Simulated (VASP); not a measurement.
Set up this calculation in VASP 6.6.1, as the native input.

* Task: single point
* Functional: LDA
* Potentials or basis: VASP PAW LDA potentials, release 64 (Mg_sv, F)
* Cutoff: 840 eV
* k mesh: 7 × 7 × 10
* Occupations: fermi-dirac, width 0.1 eV
* Spin: no spin polarisation
* Dipole correction: no
* Further INCAR settings: ALGO = Normal; EDIFF = 1e-06; NBANDS = 33

The structure of MgF2 (rutile type) lies in POSCAR:

```
MgF2
1.0
    4.0608321634      0.0000000000      0.0000000000
    0.0000000000      4.0608321634      0.0000000000
    0.0000000000      0.0000000000      2.7299409611
Mg F
2 4
Direct
    0.0000000000      0.0000000000      0.0000000000
    0.5000000000      0.5000000000      0.5000000000
    0.3006145910      0.3006145910      0.0000000000
    0.6993854090      0.6993854090      0.0000000000
    0.8006145910      0.1993854090      0.5000000000
    0.1993854090      0.8006145910      0.5000000000
```

One way to write it, as run:

INCAR

```
PREC     = Accurate       # precision mode
ENCUT    = 840            # plane-wave cutoff, eV
EDIFF    = 1E-6           # SCF threshold, eV
ISMEAR   = -1             # smearing method
SIGMA    = 0.1            # smearing width, eV
LREAL    = F              # projectors in reciprocal space
LASPH    = T              # aspherical terms in the spheres
NELM     = 120            # most SCF steps
ALGO     = Normal         # electronic algorithm
ISIF     = 2              # what is computed and relaxed
LWAVE    = F              # write WAVECAR
LCHARG   = F              # write CHGCAR
GGA      = CA             # functional
NBANDS   = 33             # bands
GGA_COMPAT= F
```

KPOINTS

```
regular mesh
0
Gamma
  7 7 10
```

Potentials or basis: VASP PAW LDA potentials, release 64 (Mg_sv, F).

Launch:

```sh
$ cat potpaw_LDA.64/Mg_sv/POTCAR potpaw_LDA.64/F/POTCAR > POTCAR
$ mpirun -np 1 vasp_std > vasp.out
```

It gave:

```json
{
 "Pressure": "77.9 GPa",
 "Band gap on the k mesh": "9.71 eV"
}
```

Caveat: the cell stands under pressure.

Wall time 2.5 min on 1 thread of Intel(R) Xeon(R) Platinum 8259CL CPU @ 2.50GHz (Skylake/Cascade Lake), on a shared host, peak memory 0.25 GiB.
